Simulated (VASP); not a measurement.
A run of VASP 6.6.1 is set up as follows.

INCAR

```
SYSTEM = TiH
PREC = Accurate ; ENCUT = 520
EDIFF = 1E-6 ; ISMEAR = 0
SIGMA = 0.15 ; LREAL = .FALSE.
LASPH = .TRUE. ; NELM = 60
ALGO = Normal ; ISIF = 2
LWAVE = .FALSE. ; LCHARG = .FALSE.
GGA = CA ; NBANDS = 14
```

File KPOINTS:

```
Automatic mesh
0
G
  18 18 18
  0 0 0
```

Contents of POSCAR:

```
TiH
1.0
    0.0000000000      2.0516219871      2.0516219871
    2.0994247794      0.0000000000      2.0516219871
    2.0994247794      2.0516219871      0.0000000000
Ti H
1 1
Direct
    0.0000000000      0.0000000000      0.0000000000
    0.5000000000      0.5000000000      0.5000000000
```

Potentials or basis: VASP PAW LDA potentials, release 64 (Ti_sv, H).

The run is started by

```sh
$ cat potpaw_LDA.64/Ti_sv/POTCAR potpaw_LDA.64/H/POTCAR > POTCAR
$ mpirun -np 1 vasp_std > vasp.out
```

Question: Predict the pressure.

Answer: -3.4 GPa.

Question: Estimate the band gap on the k mesh.

Answer: Zero (an odd number of electrons rules out a gap without spin polarisation).

Stress tensor (GPa, compression positive):
```
-3.00  0.00  0.00
 0.00 -3.59  0.00
 0.00  0.00 -3.59
```

Caveat: the cell stands under tension; an odd number of electrons without spin polarisation forces a metal; a magnetic or distorted state may lie lower.

Time and hardware: the LDA single point behind this (2 atoms in its input) took 1.8 min of wall time on one MPI rank of Intel Xeon 8259CL. The host was shared with other jobs, which can slow a run.
